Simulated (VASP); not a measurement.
# Ga2SnO (P6_3/mmc) in VASP: single point with PBE

Aim: the single point of Ga2SnO with PBE.

Everything below comes from runs of VASP 6.6.1. Logs are shortened: lines on timing, memory, paths and dates and some standing lists are left out, and cuts for length are marked.

## Step 1: The cell of the first run

Symmetry: P6_3/mmc, No. 194, hexagonal system. The conventional cell has a = 4.242 Å, b = 4.242 Å, c = 12.673 Å, α = 90.00°, β = 90.00°, γ = 120.00°. Within 2.4 Å of Ga (site symmetry 3m) lie 1 O at 1.79 Å. Sn (site symmetry -3m) has 6 Ga at 2.81 Å within 3.7 Å. Within 2.4 Å of O (site symmetry -6m2) lie 2 Ga at 1.79 Å.

The cell was generated, and may not be a known phase.

## Step 2: Single point, PBE

Input file INCAR:

```
  PREC = Accurate
  ENCUT = 600
  EDIFF = 1E-6
  ISMEAR = 0
  SIGMA = 0.15
  LREAL = False
  LASPH = True
  NELM = 120
  ALGO = Normal
  ISIF = 2
  LWAVE = False
  LCHARG = False
  GGA = PE
  NBANDS = 56
  GGA_COMPAT = False
```

Input file KPOINTS:

```
regular mesh
0
Gamma
  4 4 1
```

Input file POSCAR:

```
Ga2SnO
1.0
    4.2424193267     -0.0000000032      0.0000000000
   -2.1212096606      3.6740429120      0.0000000000
    0.0000000000      0.0000000000     12.6726570576
Ga Sn O
4 2 2
Direct
    0.6666666667      0.3333333333      0.6089588802
    0.6666666667      0.3333333333      0.8910411198
    0.3333333333      0.6666666667      0.1089588802
    0.3333333333      0.6666666667      0.3910411198
    0.0000000000      0.0000000000      0.5000000000
    0.0000000000      0.0000000000      0.0000000000
    0.6666666667      0.3333333333      0.7500000000
    0.3333333333      0.6666666667      0.2500000000
```

Potentials or basis: VASP PAW PBE potentials, release 64 (Ga_d, Sn_d, O).

Run with:

```
$ cat potpaw_PBE.64/Ga_d/POTCAR potpaw_PBE.64/Sn_d/POTCAR potpaw_PBE.64/O/POTCAR > POTCAR
$ mpirun -np 1 vasp_std > vasp.out
```

OUTCAR:

```text
PREC = Accurate
   ENCUT = 600
   EDIFF = 1E-6
   ISMEAR = 0
   LREAL = False
   LASPH = True
   NELM = 120
   ISIF = 2
   GGA = PE

 ion  position               nearest neighbor table
   1  0.667  0.333  0.609-   7 1.79   5 2.81   5 2.81   5 2.81
   2  0.667  0.333  0.891-   7 1.79   6 2.81   6 2.81   6 2.81
   3  0.333  0.667  0.109-   8 1.79   6 2.81   6 2.81   6 2.81
   4  0.333  0.667  0.391-   8 1.79   5 2.81   5 2.81   5 2.81
   5  0.000  0.000  0.500-   1 2.81   4 2.81   4 2.81   1 2.81   1 2.81   4 2.81
   6  0.000  0.000  0.000-   2 2.81   3 2.81   3 2.81   2 2.81   2 2.81   3 2.81
   7  0.667  0.333  0.750-   1 1.79   2 1.79
   8  0.333  0.667  0.250-   3 1.79   4 1.79

  LATTYP: Found a hexagonal cell.
 ALAT       =     4.2424193267
 C/A-ratio  =     2.9871297676

  Lattice vectors:

 A1 = (   4.2424193267,  -0.0000000032,   0.0000000000)
 A2 = (  -2.1212096606,   3.6740429120,   0.0000000000)
 A3 = (   0.0000000000,   0.0000000000,  12.6726570576)

Analysis of symmetry for initial positions (statically):
=====================================================================
 Subroutine PRICEL returns:
 Original cell was already a primitive cell.

 Routine SETGRP: Setting up the symmetry group for a
 hexagonal supercell.

 Subroutine GETGRP returns: Found 24 space group operations
 (whereof 12 operations were pure point group operations)
 out of a pool of 24 trial point group operations.

The static configuration has the point symmetry D_3d.
 The point group associated with its full space group is D_6h.

Analysis of symmetry for dynamics (positions and initial velocities):
=====================================================================
 Subroutine PRICEL returns:
 Original cell was already a primitive cell.

 Routine SETGRP: Setting up the symmetry group for a
 hexagonal supercell.

 Subroutine GETGRP returns: Found 24 space group operations
 (whereof 12 operations were pure point group operations)
 out of a pool of 24 trial point group operations.

The dynamic configuration has the point symmetry D_3d.
 The point group associated with its full space group is D_6h.

 Subroutine INISYM returns: Found 24 space group operations
 (whereof 12 operations are pure point group operations),
 and found     1 'primitive' translations

----------------------------------------------------------------------------------------

                                     Primitive cell

  volume of cell :     197.5266

  direct lattice vectors                    reciprocal lattice vectors
     4.242419327 -0.000000003  0.000000000     0.235714559  0.136089864  0.000000000
    -2.121209661  3.674042912  0.000000000     0.000000000  0.272179728  0.000000000
     0.000000000  0.000000000 12.672657058     0.000000000  0.000000000  0.078910050

  length of vectors
     4.242419327  4.242419327 12.672657058     0.272179728  0.272179728  0.078910050

  position of ions in fractional coordinates (direct lattice)
     0.666666667  0.333333333  0.608958880
     0.666666667  0.333333333  0.891041120
     0.333333333  0.666666667  0.108958880
     0.333333333  0.666666667  0.391041120
     0.000000000  0.000000000  0.500000000
     0.000000000  0.000000000  0.000000000
     0.666666667  0.333333333  0.750000000
     0.333333333  0.666666667  0.250000000

  ion indices of the primitive-cell ions
   primitive index   ion index
                 1           1
                 2           2
                 3           3
                 4           4
                 5           5
                 6           6
                 7           7
                 8           8

----------------------------------------------------------------------------------------

 KPOINTS: regular mesh

Automatic generation of k-mesh.
 Grid dimensions read from file:
 generate k-points for:    4    4    1

 Generating k-lattice:

  Cartesian coordinates                     Fractional coordinates (reciprocal lattice)
     0.058928640  0.034022466  0.000000000     0.250000000  0.000000000  0.000000000
     0.000000000  0.068044932  0.000000000    -0.000000000  0.250000000  0.000000000
     0.000000000  0.000000000  0.078910050     0.000000000  0.000000000  1.000000000

  Length of vectors
     0.068044932  0.068044932  0.078910050

  Shift w.r.t. Gamma in fractional coordinates (k-lattice)
     0.000000000  0.000000000  0.000000000

 Subroutine IBZKPT returns following result:
 ===========================================

 Found      4 irreducible k-points:

 Following reciprocal coordinates:
            Coordinates               Weight
  0.000000  0.000000  0.000000      1.000000
  0.250000  0.000000  0.000000      6.000000
  0.500000  0.000000  0.000000      3.000000
  0.250000  0.250000  0.000000      6.000000
   k-points           NKPTS =      4   k-points in BZ     NKDIM =      4   number of bands    NBANDS=     56
   number of dos      NEDOS =    301   number of ions     NIONS =      8
   total plane-waves  NPLWV = 139968
   dimension x,y,z NGX =    36 NGY =   36 NGZ =  108
   dimension x,y,z NGXF=    72 NGYF=   72 NGZF=  216
   ions per type =               4   2   2
   NGX,Y,Z   is equivalent  to a cutoff of  14.11, 14.11, 14.17 a.u.
   NGXF,Y,Z  is equivalent  to a cutoff of  28.21, 28.21, 28.34 a.u.
 SYSTEM =  unknown system
   PREC   = accura    normal or accurate (medium, high low for compatibility)
   ISTART =      0    job   : 0-new  1-cont  2-samecut
   ICHARG =      2    charge: 1-file 2-atom 10-const
   ISPIN  =      1    spin polarized calculation?
   LNONCOLLINEAR =      F non collinear calculations
   LSORBIT =      F    spin-orbit coupling
   LASPH  =      T    aspherical Exc in radial PAW
   ENCUT  =  600.0 eV  44.10 Ry    6.64 a.u.   8.47  8.47 25.31*2*pi/ulx,y,z
   NELM   =    120;   NELMIN=  2; NELMDL= -5     # of ELM steps
   EDIFF  = 0.1E-05   stopping-criterion for ELM
   LREAL  =      F    real-space projection
   EDIFFG = 0.1E-04   stopping-criterion for IOM
   NSW    =      0    number of steps for IOM
   IBRION =     -1    ionic relax: 0-MD 1-quasi-New 2-CG
   NFREE  =      0    steps in history (QN), initial steepest desc. (CG)
   ISIF   =      2    stress and relaxation
   ISYM   =      2    0-nonsym 1-usesym 2-fastsym
   POTIM  = 0.5000    time-step for ionic-motion
   TEBEG  =    0.0;   TEEND  =   0.0 temperature during run
   PSTRESS=    0.0 pullay stress
   NELECT =      92.0000    total number of electrons
   NUPDOWN=      -1.0000    fix difference up-down
   EMIN   =  10.00;   EMAX   =-10.00  energy-range for DOS
   EFERMI =   0.00;   METHOD = LEGACY
   ISMEAR =     0;   SIGMA  =   0.15  broadening in eV -4-tet -1-fermi 0-gaus
   EFERMI_NEDOS =   21; number of points for ismear=-14 and -15
   IALGO  =     38    algorithm
   IMIX   =      4    mixing-type and parameters
     AMIX     =   0.40;   BMIX     =  1.00
     AMIX_MAG =   1.60;   BMIX_MAG =  1.00
  volume/ion in A,a.u.               =      24.69       166.62
  Fermi-wavevector in a.u.,A,eV,Ry     =   1.269002  2.398066 21.910357  1.610366
  Thomas-Fermi vector in A             =   2.402067
   LORBIT       =      0    0 simple, 1 ext, 2 COOP (PROOUT), +10 PAW based schemes
   GGA     = PE    functional components
   LHFCALC =     F    Hartree Fock is set to
   AEXX    =    0.0000 exact exchange contribution
   IVDW    =     0    specifies the selected vdW correction
   LEPSILON=     F    determine dielectric tensor
   LRPA    =     F    only Hartree local field effects (RPA)
 non-spin polarized calculation
 Gauss-broadening in eV      SIGMA  =   0.15
  energy-cutoff  :      600.00
  volume of cell :      197.53
 maximum number of plane-waves:      6669
 NGX is ok and might be reduce to    36

 number of electron      92.0000054 magnetization

 Free energy of the ion-electron system (eV)
  ---------------------------------------------------
  ext. energy  EPLUGINS =         0.00000000
  ---------------------------------------------------
  free energy    TOTEN  =       -32.59347861 eV

  energy without entropy =      -32.56454509  energy(sigma->0) =      -32.57901185

 E-fermi :   3.2628     XC(G=0):  -8.7680

 val. band max:        3.2171185463   @ k =   0.2500   0.0000   0.0000
 cond. band min:       3.6981481828   @ k =   0.2500   0.0000   0.0000
 fundamental gap:      0.4810296365
 Fermi energy:         3.2627980065

 k-point     1 :       0.0000    0.0000    0.0000
  band No.  band energies     occupation
      1     -18.0332      2.00000
      2     -18.0332      2.00000
      3     -18.0332      2.00000
      4     -18.0332      2.00000
      5     -17.9980      2.00000
      6     -17.9980      2.00000
[... 48 lines left out ...]
     55       6.9791      0.00000
     56       8.2103      0.00000

 k-point     2 :       0.2500    0.0000    0.0000
  band No.  band energies     occupation
      1     -18.0364      2.00000
      2     -18.0362      2.00000
      3     -18.0295      2.00000
      4     -18.0295      2.00000
      5     -17.9944      2.00000
      6     -17.9943      2.00000
[... 48 lines left out ...]
     55       8.2504      0.00000
     56       8.7548      0.00000

 k-point     3 :       0.5000    0.0000    0.0000
  band No.  band energies     occupation
      1     -18.0398      2.00000
      2     -18.0394      2.00000
      3     -18.0268      2.00000
      4     -18.0268      2.00000
      5     -17.9953      2.00000
      6     -17.9953      2.00000
[... 48 lines left out ...]
     55       8.3565      0.00000
     56       8.5825      0.00000

 k-point     4 :       0.2500    0.2500    0.0000
  band No.  band energies     occupation
      1     -18.0360      2.00000
      2     -18.0357      2.00000
      3     -18.0299      2.00000
      4     -18.0298      2.00000
      5     -17.9886      2.00000
      6     -17.9886      2.00000
[... 48 lines left out ...]
     55       8.7775      0.00000
     56       9.5305      0.00000

------------------------ aborting loop because EDIFF is reached ----------------------------------------

  FORCE on cell =-STRESS in cart. coord.  units (eV):
  Direction    XX          YY          ZZ          XY          YZ          ZX
  --------------------------------------------------------------------------------------
  -------------------------------------------------------------------------------------
  Total        0.7180977      0.7180977      0.6178886     -0.0000000     -0.0000000      0.0000000
  in kB        5.8246333      5.8246333      5.0118177     -0.0000000     -0.0000000      0.0000000
  external PRESSURE =       5.5536948 kB  Pullay stress =       0.0000000 kB

 VOLUME and BASIS-vectors are now :
 -----------------------------------------------------------------------------
  energy-cutoff  :      600.00
  volume of cell :      197.53
      direct lattice vectors                 reciprocal lattice vectors
     4.242419327 -0.000000003  0.000000000     0.235714559  0.136089864  0.000000000
    -2.121209661  3.674042912  0.000000000     0.000000000  0.272179728  0.000000000
     0.000000000  0.000000000 12.672657058     0.000000000  0.000000000  0.078910050

 POSITION                                       TOTAL-FORCE (eV/Angst)
 -----------------------------------------------------------------------------------
      2.12121      1.22468      7.71713        -0.000000      0.000000      0.039365
      2.12121      1.22468     11.29186        -0.000000      0.000000     -0.039365
      0.00000      2.44936      1.38080         0.000000      0.000000      0.039365
      0.00000      2.44936      4.95553        -0.000000      0.000000     -0.039365
      0.00000      0.00000      6.33633        -0.000000      0.000000      0.000000
      0.00000      0.00000      0.00000        -0.000000      0.000000      0.000000
      2.12121      1.22468      9.50449         0.000000     -0.000000     -0.000000
      0.00000      2.44936      3.16816         0.000000      0.000000     -0.000000
 -----------------------------------------------------------------------------------
    total drift:                               -0.000000      0.000000      0.000000

  FREE ENERGIE OF THE ION-ELECTRON SYSTEM (eV)
  ---------------------------------------------------
  free  energy   TOTEN  =       -32.5934786057 eV

  energy  without entropy=      -32.5645450871  energy(sigma->0) =      -32.57901185
```

Wall time 2 min (1 thread of Intel Xeon 8481C, shared host); peak memory 0.39 GiB.

What came out:

```yaml
Free_energy: -32.5935 eV
Pressure: 0.6 GPa
Largest_force: 0.039 eV/Å
Band_gap_on_the_k_mesh: zero (bands 46 and 47 overlap by 1.94 eV)
```

Forces in eV/Å, atoms in the order of the input:
```
Ga   0.000  0.000  0.039
Ga   0.000  0.000 -0.039
Ga   0.000  0.000  0.039
Ga   0.000  0.000 -0.039
Sn   0.000  0.000  0.000
Sn   0.000  0.000  0.000
O    0.000  0.000  0.000
O    0.000  0.000  0.000
```

Caveat: the k points lie up to 0.50 Å⁻¹ apart, too coarse for converged energies and pressures of a metal; spin-orbit coupling is left out, which moves the levels of the heavy elements.

The gap in the log of VASP goes by the Fermi energy; the results here count the filled bands.